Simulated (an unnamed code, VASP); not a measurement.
# Two plane-wave programs on Ti

```
Ti
1.0
     2.65473    0.00000    0.00000
     0.00000    2.65473    0.00000
     0.00000    0.00000    2.65473
Ti
1
Direct
  0.00000 0.00000 0.00000
```

Alike in both runs: task single point; functional LDA; k mesh 14 × 14 × 14; occupations fermi-dirac, width 0.1 eV; no spin polarisation.

```csv
,VASP,unnamed code
version,VASP 6.6.1,unnamed code
potentials or method,"VASP PAW LDA potentials, release 64 (Ti_sv), cutoff 520 eV","plane waves (420 eV) with PAW, scalar-relativistic"
valence electrons in the cell,12,12
```

|  | VASP | unnamed code | unnamed code less VASP |
| --- | --- | --- | --- |
| pressure (GPa) | -8.7 | -8.6 | +0.02 |

LDA's correlation is that of Perdew and Zunger in VASP and of Perdew and Wang (1992) in the unnamed code.
